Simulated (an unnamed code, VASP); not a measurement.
# In3Se in VASP and in the unnamed code

INCAR

```
SYSTEM = In3Se
  PREC = Accurate
  ENCUT = 600
  EDIFF = 1E-6
  ISMEAR = 0
  SIGMA = 0.1
  LREAL = .False.
  LASPH = .True.
  NELM = 100
  ALGO = Normal
  ISIF = 3
  LWAVE = .False.
  LCHARG = .False.
  GGA = PE
  IBRION = 2
  NSW = 90
  EDIFFG = -0.04
```

Contents of KPOINTS:

```
Automatic mesh
0
Gamma
  6 6 2
  0 0 0
```

The input POSCAR:

```
In3Se
1.0
    4.0029502600      0.0000000000      0.0000000000
   -2.0014751300      3.4666566200      0.0000000000
    0.0000000000      0.0000000000      8.4275240000
In Se
3 1
Direct
    0.0000000000      0.0000000000      0.3268487700
    0.0000000000      0.0000000000      0.6731512300
    0.6666666700      0.3333333300      0.5000000000
    0.0000000000      0.0000000000      0.0000000000
```

Input for the unnamed code:

```yaml
crystal:
  lattice:
    - [4.00295026, 0.0, 0.0]
    - [-2.00147513, 3.46665662, 0.0]
    - [0.0, 0.0, 8.427524]
  atoms:
    - { symbol: In, position: [0.0, 0.0, 0.32684877] }
    - { symbol: In, position: [0.0, 0.0, 0.67315123] }
    - { symbol: In, position: [0.66666667, 0.33333333, 0.5] }
    - { symbol: Se, position: [0.0, 0.0, 0.0] }
basis:
  ecutwfc: 420
kpoints:
  mp_grid: { grid: [6, 6, 2] }
hamiltonian:
  xc: pbe
scf:
  occupations: { method: gaussian, width: 0.1 }
  lower_state_search: "off"
output:
  forces: true
  stress: true
  eigenvalues: true
relax:
  adjacent_minimum: "off"
  f_tol: 0.04
  max_steps: 70
  cell: { stress_tol: 0.4 }
```

Alike in both runs: task relaxation of cell and atoms; functional PBE; k mesh 6 × 6 × 2; occupations gaussian, width 0.1 eV; no spin polarisation.

|  | VASP | unnamed code |
| --- | --- | --- |
| version | VASP 6.6.1 | unnamed code |
| potentials or method | VASP PAW PBE potentials, release 64 (In_d, Se) | scalar-relativistic, plane waves, PAW |
| plane-wave cutoff (eV) | 600 | 420 |
| valence electrons in the cell | 45 | 55 |

The unnamed code gave:

```
gap on the k mesh at the Fermi level, each at its own relaxed structure (eV)  : none
relaxed volume (Å³/atom)                                                      : 36.90
relaxed length of the cell vector where the two differ most in proportion (Å) : 4.548
```

**Question.** What did VASP give for the same quantities?

**Answer.** gap on the k mesh at the Fermi level, each at its own relaxed structure (eV): none; relaxed volume (Å³/atom): 37.22; relaxed length of the cell vector where the two differ most in proportion (Å): 4.565.

A gap of «none» marks a metal or a gap that the smearing closes. VASP's potentials hold 45 valence electrons a cell and the unnamed code's 55, so a difference there can come from the potentials and not from the codes.

The k mesh is coarse, so the values compare programs but aren't converged. Noted on VASP's run: the volume moved by over 15 %.

Time and hardware:

- unnamed code: 49 s of wall time on 1 thread of an AMD EPYC 7R43 (Zen 3), started by `dft run input.yaml --threads 1 --pin off --max-ram 2560MiB --backend cpu --events-out ev --progress --plain --runs-dir out`.

Each time is that of a single run on a host shared with other jobs, which can slow it. The unnamed code's time covers its whole relaxation, of 7 steps. The unnamed code was a development build.
